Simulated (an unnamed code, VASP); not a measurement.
Two plane-wave programs on ZnO

The input INCAR:

```
SYSTEM = ZnO
PREC     = Accurate       ! precision mode
ENCUT    = 600            ! plane-wave cutoff, eV
EDIFF    = 1E-6           ! SCF threshold, eV
ISMEAR   = 0              ! smearing method
SIGMA    = 0.1            ! smearing width, eV
LREAL    = .False.        ! projectors in reciprocal space
LASPH    = .True.         ! aspherical terms in the spheres
NELM     = 80             ! most SCF steps
ALGO     = Normal         ! electronic algorithm
ISIF     = 3              ! what is computed and relaxed
LWAVE    = .False.        ! write WAVECAR
LCHARG   = .False.        ! write CHGCAR
GGA      = PS             ! functional
IBRION   = 2              ! ionic algorithm
NSW      = 80             ! ionic steps
EDIFFG   = -0.05          ! ionic threshold
```

Contents of KPOINTS:

```
regular mesh
0
Gamma
  12 12 12
  0 0 0
```

Contents of POSCAR:

```
ZnO
1.0
    1.5078184179      0.8705393695      2.1854028184
   -1.5078184179      0.8705393695      2.1854028184
    0.0000000000     -1.7410787390      2.1854028184
Zn O
1 1
Direct
    0.0000000000      0.0000000000      0.0000000000
    0.5000000000      0.5000000000      0.5000000000
```

Input for the unnamed code:

```yaml
crystal:
  lattice:
    - [1.5078184179, 0.8705393695, 2.1854028184]
    - [-1.5078184179, 0.8705393695, 2.1854028184]
    - [0.0, -1.741078739, 2.1854028184]
  atoms:
    - { symbol: Zn, position: [0.0, 0.0, 0.0] }
    - { symbol: O, position: [0.5, 0.5, 0.5] }
basis:
  ecutwfc: 420
kpoints:
  mp_grid: { grid: [12, 12, 12] }
hamiltonian:
  xc: pbesol
scf:
  occupations: { method: gaussian, width: 0.1 }
output:
  forces: true
  stress: true
  eigenvalues: true
relax:
  adjacent_minimum: "off"
  f_tol: 0.05
  max_steps: 60
  cell: { stress_tol: 0.5 }
```

Alike in both runs: task relaxation of cell and atoms; functional PBEsol; k mesh 12 × 12 × 12; occupations gaussian, width 0.1 eV; no spin polarisation.

```csv
,VASP,unnamed code
version,VASP 6.6.1,unnamed code
potentials or method,"VASP PAW PBE potentials, release 64 (Zn, O)","scalar-relativistic, plane waves, PAW"
plane-wave cutoff (eV),600,420
valence electrons in the cell,18,18
```

VASP gave:

- gap on the k mesh at the Fermi level, each at its own relaxed structure (eV): 0.80
- relaxed volume (Å³/atom): 9.79
- relaxed length of the cell vector where the two differ most in proportion (Å): 3.024

Task: Which values does the unnamed code return?

Result: gap on the k mesh at the Fermi level, each at its own relaxed structure (eV): 0.87; relaxed volume (Å³/atom): 9.70; relaxed length of the cell vector where the two differ most in proportion (Å): 3.015.

VASP's potentials were made for PBE, not for PBEsol.

Cost of the runs:

- unnamed code: 19 s of wall time on 1 thread of an Intel Xeon Platinum 8488C (Sapphire Rapids), started by `dft run input.yaml --threads 1 --pin off --max-ram 2560MiB --backend cpu --events-out ev --progress --plain --runs-dir out`.

Each time is that of a single run on a shared host, so it is rough. The unnamed code's time covers its whole relaxation, of 8 steps. The unnamed code was a development build.
